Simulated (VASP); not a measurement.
# AgCl (Fm-3m) in VASP: notebook

AgCl is run at these levels: B3LYP, PBE; tasks: single point.

Program: VASP 6.6.1. These are calculated values, not measurements. Logs are shortened: lines on timing, memory, paths and dates and some standing lists are left out, and cuts for length are marked.

**1. The cell of the first run**

Symmetry: Fm-3m, No. 225, cubic system. Conventional cell: a = 5.470 Å, b = 5.470 Å, c = 5.470 Å, α = 90.00°, β = 90.00°, γ = 90.00°. Within 3.6 Å of Ag (site symmetry m-3m) lie 6 Cl at 2.73 Å. Cl (site symmetry m-3m) has 6 Ag at 2.73 Å within 3.6 Å.

**2. Single point, B3LYP**

Input file POSCAR:

```
AgCl
1.0
    0.0000000000      2.7350000000      2.7350000000
    2.7350000000      0.0000000000      2.7350000000
    2.7350000000      2.7350000000      0.0000000000
Ag Cl
1 1
Direct
    0.0000000000      0.0000000000      0.0000000000
    0.5000000000      0.5000000000      0.5000000000
```

Input file INCAR.step1:

```
ALGO = Normal ; EDIFF = 1E-5
ENCUT = 400 ; GGA = PE
GGA_COMPAT = F ; ISIF = 2
ISMEAR = -1 ; LASPH = T
LCHARG = F ; LREAL = F
LWAVE = T ; NBANDS = 16
NELM = 120 ; PREC = Accurate
SIGMA = 0.02
```

Input file INCAR.step2:

```
AEXX = 0.2 ; AGGAC = 0.81
AGGAX = 0.72 ; ALDAC = 0.19
ALGO = Normal ; EDIFF = 1E-6
ENCUT = 400 ; GGA = B3
GGA_COMPAT = F ; ISIF = 2
ISMEAR = -1 ; ISTART = 1
LASPH = T ; LCHARG = F
LHFCALC = T ; LREAL = F
LWAVE = F ; NBANDS = 16
NELM = 120 ; PREC = Accurate
PRECFOCK = Normal ; SIGMA = 0.02
```

Input file KPOINTS:

```
k-points
0
Gamma
  4 4 4
```

Potentials or basis: VASP PAW PBE potentials, release 64 (Ag, Cl).

Started as:

```sh
> cat potpaw_PBE.64/Ag/POTCAR potpaw_PBE.64/Cl/POTCAR > POTCAR
> cp INCAR.step1 INCAR
> mpirun -np 1 vasp_std > vasp.out
> cp INCAR.step2 INCAR
> mpirun -np 1 vasp_std > vasp.out
```

OUTCAR:

```text
AEXX = 0.2
   EDIFF = 1E-6
   ENCUT = 400
   GGA = B3
   ISIF = 2
   ISMEAR = -1
   ISTART = 1
   LASPH = T
   LHFCALC = T
   LREAL = F
   NELM = 120
   PREC = Accurate
   PRECFOCK = Normal

 ion  position               nearest neighbor table
   1  0.000  0.000  0.000-   2 2.73   2 2.73   2 2.73   2 2.73   2 2.73   2 2.73
   2  0.500  0.500  0.500-   1 2.73   1 2.73   1 2.73   1 2.73   1 2.73   1 2.73

  LATTYP: Found a face centered cubic cell.
 ALAT       =     5.4700000000

  Lattice vectors:

 A1 = (   0.0000000000,   2.7350000000,   2.7350000000)
 A2 = (   2.7350000000,   0.0000000000,   2.7350000000)
 A3 = (   2.7350000000,   2.7350000000,   0.0000000000)

Analysis of symmetry for initial positions (statically):
=====================================================================
 Subroutine PRICEL returns:
 Original cell was already a primitive cell.

 Routine SETGRP: Setting up the symmetry group for a
 face centered cubic supercell.

 Subroutine GETGRP returns: Found 48 space group operations
 (whereof 48 operations were pure point group operations)
 out of a pool of 48 trial point group operations.

The static configuration has the point symmetry O_h .

Analysis of symmetry for dynamics (positions and initial velocities):
=====================================================================
 Subroutine PRICEL returns:
 Original cell was already a primitive cell.

 Routine SETGRP: Setting up the symmetry group for a
 face centered cubic supercell.

 Subroutine GETGRP returns: Found 48 space group operations
 (whereof 48 operations were pure point group operations)
 out of a pool of 48 trial point group operations.

The dynamic configuration has the point symmetry O_h .

 Subroutine INISYM returns: Found 48 space group operations
 (whereof 48 operations are pure point group operations),
 and found     1 'primitive' translations

----------------------------------------------------------------------------------------

                                     Primitive cell

  volume of cell :      40.9168

  direct lattice vectors                    reciprocal lattice vectors
     0.000000000  2.735000000  2.735000000    -0.182815356  0.182815356  0.182815356
     2.735000000  0.000000000  2.735000000     0.182815356 -0.182815356  0.182815356
     2.735000000  2.735000000  0.000000000     0.182815356  0.182815356 -0.182815356

  length of vectors
     3.867874093  3.867874093  3.867874093     0.316645486  0.316645486  0.316645486

  position of ions in fractional coordinates (direct lattice)
     0.000000000  0.000000000  0.000000000
     0.500000000  0.500000000  0.500000000

  ion indices of the primitive-cell ions
   primitive index   ion index
                 1           1
                 2           2

----------------------------------------------------------------------------------------

 KPOINTS: k-points

Automatic generation of k-mesh.
 Grid dimensions read from file:
 generate k-points for:    4    4    4

 Generating k-lattice:

  Cartesian coordinates                     Fractional coordinates (reciprocal lattice)
    -0.045703839  0.045703839  0.045703839     0.250000000  0.000000000  0.000000000
     0.045703839 -0.045703839  0.045703839     0.000000000  0.250000000  0.000000000
     0.045703839  0.045703839 -0.045703839     0.000000000  0.000000000  0.250000000

  Length of vectors
     0.079161371  0.079161371  0.079161371

  Shift w.r.t. Gamma in fractional coordinates (k-lattice)
     0.000000000  0.000000000  0.000000000

 Subroutine IBZKPT returns following result:
 ===========================================

 Found      8 irreducible k-points:

 Following reciprocal coordinates:
            Coordinates               Weight
  0.000000  0.000000  0.000000      1.000000
  0.250000  0.000000  0.000000      8.000000
  0.500000  0.000000  0.000000      4.000000
  0.250000  0.250000  0.000000      6.000000
  0.500000  0.250000  0.000000     24.000000
 -0.250000  0.250000  0.000000     12.000000
  0.500000  0.500000  0.000000      3.000000
 -0.250000  0.500000  0.250000      6.000000
   k-points           NKPTS =      8   k-points in BZ     NKDIM =     64   number of bands    NBANDS=     16
   number of dos      NEDOS =    301   number of ions     NIONS =      2
   total plane-waves  NPLWV =  21952
   dimension x,y,z NGX =    28 NGY =   28 NGZ =   28
   dimension x,y,z NGXF=    56 NGYF=   56 NGZF=   56
   ions per type =               1   1
   NGX,Y,Z   is equivalent  to a cutoff of  12.03, 12.03, 12.03 a.u.
   NGXF,Y,Z  is equivalent  to a cutoff of  24.07, 24.07, 24.07 a.u.
 SYSTEM =  unknown system
   PREC   = accura    normal or accurate (medium, high low for compatibility)
   ISTART =      1    job   : 0-new  1-cont  2-samecut
   ICHARG =      0    charge: 1-file 2-atom 10-const
   ISPIN  =      1    spin polarized calculation?
   LNONCOLLINEAR =      F non collinear calculations
   LSORBIT =      F    spin-orbit coupling
   LASPH  =      T    aspherical Exc in radial PAW
   ENCUT  =  400.0 eV  29.40 Ry    5.42 a.u.   6.31  6.31  6.31*2*pi/ulx,y,z
   NELM   =    120;   NELMIN=  2; NELMDL=  0     # of ELM steps
   EDIFF  = 0.1E-05   stopping-criterion for ELM
   LREAL  =      F    real-space projection
   EDIFFG = 0.1E-04   stopping-criterion for IOM
   NSW    =      0    number of steps for IOM
   IBRION =     -1    ionic relax: 0-MD 1-quasi-New 2-CG
   NFREE  =      0    steps in history (QN), initial steepest desc. (CG)
   ISIF   =      2    stress and relaxation
   ISYM   =      3    0-nonsym 1-usesym 2-fastsym
   POTIM  = 0.5000    time-step for ionic-motion
   TEBEG  =    0.0;   TEEND  =   0.0 temperature during run
   PSTRESS=    0.0 pullay stress
   NELECT =      18.0000    total number of electrons
   NUPDOWN=      -1.0000    fix difference up-down
   EMIN   =  10.00;   EMAX   =-10.00  energy-range for DOS
   EFERMI =   0.00;   METHOD = LEGACY
   ISMEAR =    -1;   SIGMA  =   0.02  broadening in eV -4-tet -1-fermi 0-gaus
   EFERMI_NEDOS =   21; number of points for ismear=-14 and -15
   IALGO  =     38    algorithm
   IMIX   =      1    mixing-type and parameters
     AMIX     =   0.40;   BMIX     =  1.00
     AMIX_MAG =   1.60;   BMIX_MAG =  1.00
  volume/ion in A,a.u.               =      20.46       138.06
  Fermi-wavevector in a.u.,A,eV,Ry     =   1.245083  2.352866 21.092186  1.550232
  Thomas-Fermi vector in A             =   2.379321
   LORBIT       =      0    0 simple, 1 ext, 2 COOP (PROOUT), +10 PAW based schemes
   GGA     = B3    functional components
   LHFCALC =     T    Hartree Fock is set to
   PRECFOCK=normal    Normal, Fast or Accurate (Low or Medium for compatibility)
   ENCUT4O =  -1.0   cutoff for four orbital integrals eV
   NKREDX  =     1    reduce k-point grid by
   NKREDY  =     1    reduce k-point grid by
   NKREDZ  =     1    reduce k-point grid by
   AEXX    =    0.2000 exact exchange contribution
   HFSCREEN=    0.0000 screening length (either q_TF or 0.3 A-1)
   HFSCREENC=   0.0000 screening length for correlation (either q_TF or 0.3 A-1)
   ENCUTFOCK=  -1.0 apply spherical cutoff to Coloumb kernel
   IVDW    =     0    specifies the selected vdW correction
   LEPSILON=     F    determine dielectric tensor
   LRPA    =     F    only Hartree local field effects (RPA)
 non-spin polarized calculation
  energy-cutoff  :      400.00
  volume of cell :       40.92
 maximum number of plane-waves:       754
 NGX is ok and might be reduce to    28

 number of electron      18.0000000 magnetization

 Free energy of the ion-electron system (eV)
  ---------------------------------------------------
  ext. energy  EPLUGINS =         0.00000000
  ---------------------------------------------------
  free energy    TOTEN  =        -6.20381769 eV

  energy without entropy =       -6.20381769  energy(sigma->0) =       -6.20381769

 E-fermi :   3.8817     XC(G=0):  -8.1517

 val. band max:        3.3667740876   @ k =   0.5000   0.0000   0.0000
 cond. band min:       6.1266316552   @ k =   0.0000   0.0000   0.0000
 fundamental gap:      2.7598575676
 Fermi energy:         3.8816957449

 k-point     1 :       0.0000    0.0000    0.0000
  band No.  band energies     occupation
      1     -12.9489      2.00000
      2       0.3803      2.00000
      3       0.3803      2.00000
      4       0.3803      2.00000
      5       0.3900      2.00000
      6       0.3900      2.00000
[... 8 lines left out ...]
     15      19.1097      0.00000
     16      19.1097      0.00000

 k-point     2 :       0.2500    0.0000    0.0000
  band No.  band energies     occupation
      1     -12.6998      2.00000
      2      -1.1565      2.00000
      3      -0.8225      2.00000
      4      -0.8225      2.00000
      5       0.5762      2.00000
      6       0.5762      2.00000
[... 8 lines left out ...]
     15      17.8025      0.00000
     16      18.3114      0.00000

 k-point     3 :       0.5000    0.0000    0.0000
  band No.  band energies     occupation
      1     -12.4257      2.00000
      2      -2.3339      2.00000
      3      -1.3683      2.00000
      4      -1.3683      2.00000
      5       0.7816      2.00000
      6       0.7816      2.00000
[... 8 lines left out ...]
     15      19.2670      0.00000
     16      19.3496      0.00000

 k-point     4 :       0.2500    0.2500    0.0000
  band No.  band energies     occupation
      1     -12.6528      2.00000
      2      -1.5736      2.00000
      3      -0.0316      2.00000
      4      -0.0316      2.00000
      5       0.2073      2.00000
      6       0.4910      2.00000
[... 8 lines left out ...]
     15      20.1214      0.00000
     16      21.9852      0.00000

 k-point     5 :       0.5000    0.2500    0.0000
  band No.  band energies     occupation
      1     -12.4227      2.00000
      2      -1.6748      2.00000
      3      -1.1262      2.00000
      4      -0.9315      2.00000
      5       0.5522      2.00000
      6       0.8338      2.00000
[... 8 lines left out ...]
     15      19.9018      0.00000
     16      20.9836      0.00000

 k-point     6 :      -0.2500    0.2500    0.0000
  band No.  band energies     occupation
      1     -12.4722      2.00000
      2      -1.8718      2.00000
      3      -1.2829      2.00000
      4      -0.7711      2.00000
      5       0.6724      2.00000
      6       0.7668      2.00000
[... 8 lines left out ...]
     15      19.8872      0.00000
     16      21.7098      0.00000

 k-point     7 :       0.5000    0.5000    0.0000
  band No.  band energies     occupation
      1     -12.4178      2.00000
      2      -1.2677      2.00000
      3       0.0371      2.00000
      4       0.1329      2.00000
      5       0.1329      2.00000
      6       0.5935      2.00000
[... 8 lines left out ...]
     15      20.7817      0.00000
     16      20.7817      0.00000

 k-point     8 :      -0.2500    0.5000    0.2500
  band No.  band energies     occupation
      1     -12.3742      2.00000
      2      -1.3174      2.00000
      3      -0.9786      2.00000
      4      -0.9786      2.00000
      5       0.9115      2.00000
      6       0.9134      2.00000
[... 8 lines left out ...]
     15      19.2506      0.00000
     16      20.7396      0.00000

------------------------ aborting loop because EDIFF is reached ----------------------------------------

  FORCE on cell =-STRESS in cart. coord.  units (eV):
  Direction    XX          YY          ZZ          XY          YZ          ZX
  --------------------------------------------------------------------------------------
  -------------------------------------------------------------------------------------
  Total        1.6697130      1.6697130      1.6697130      0.0000000      0.0000000     -0.0000000
  in kB       65.3808291     65.3808291     65.3808291      0.0000000      0.0000000     -0.0000000
  external PRESSURE =      65.3808291 kB  Pullay stress =       0.0000000 kB

 VOLUME and BASIS-vectors are now :
 -----------------------------------------------------------------------------
  energy-cutoff  :      400.00
  volume of cell :       40.92
      direct lattice vectors                 reciprocal lattice vectors
     0.000000000  2.735000000  2.735000000    -0.182815356  0.182815356  0.182815356
     2.735000000  0.000000000  2.735000000     0.182815356 -0.182815356  0.182815356
     2.735000000  2.735000000  0.000000000     0.182815356  0.182815356 -0.182815356

 POSITION                                       TOTAL-FORCE (eV/Angst)
 -----------------------------------------------------------------------------------
      0.00000      0.00000      0.00000         0.000000      0.000000      0.000000
      2.73500      2.73500      2.73500         0.000000      0.000000      0.000000
 -----------------------------------------------------------------------------------
    total drift:                               -0.000001      0.000000      0.000000

  FREE ENERGIE OF THE ION-ELECTRON SYSTEM (eV)
  ---------------------------------------------------
  free  energy   TOTEN  =        -6.2038176875 eV

  energy  without entropy=       -6.2038176875  energy(sigma->0) =       -6.20381769
```

Run time: 3.6 min. Hardware: 1 thread of Intel Xeon (Emerald Rapids), shared host; peak memory 0.17 GiB.

Results:

```
Free energy            : -6.2038 eV
Pressure               : 6.5 GPa
Band gap on the k mesh : 2.76 eV (least direct gap 5.17 eV)
```

Caveat: the k points lie up to 0.50 Å⁻¹ apart; the PAW data sets were made with another functional, which shifts forces and pressure a little.

**3. Single point, PBE**

Input file INCAR:

```
ALGO = Normal ; EDIFF = 1E-6
ENCUT = 500 ; GGA = PE
GGA_COMPAT = False ; ISIF = 2
ISMEAR = -1 ; LASPH = True
LCHARG = True ; LELF = True
LREAL = False ; LVHAR = True
LWAVE = False ; NBANDS = 16
NELM = 120 ; PREC = Accurate
SIGMA = 0.02
```

KPOINTS is that of step 2.

POSCAR is that of step 2.

Potentials or basis: VASP PAW PBE potentials, release 64 (Ag, Cl).

Started as:

```sh
> cat potpaw_PBE.64/Ag/POTCAR potpaw_PBE.64/Cl/POTCAR > POTCAR
> mpirun -np 1 vasp_std > vasp.out
```

Wall time 4.3 s (1 thread of Intel Xeon 8481C, shared host); peak memory 0.15 GiB.

It converged, with:

```
Free energy            : -5.3513 eV
Pressure               : 4.0 GPa
Band gap on the k mesh : 0.90 eV (least direct gap 3.39 eV)
```

Levels at points of the mesh, in eV from the valence-band top:
```
           k point  band 6  band 7  band 8  band 9  band 10  band 11  band 12  band 13
(0.00, 0.00, 0.00)   -2.58   -2.49   -2.49   -2.49     0.90    10.83    10.83    10.83
(0.50, 0.00, 0.00)   -2.21   -1.88    0.00    0.00     4.12     6.77     7.59     7.59
(0.50, 0.50, 0.00)   -2.37   -2.08   -2.08   -1.97     2.31     7.96     8.77    11.72
```

Caveat: the k points lie up to 0.50 Å⁻¹ apart.
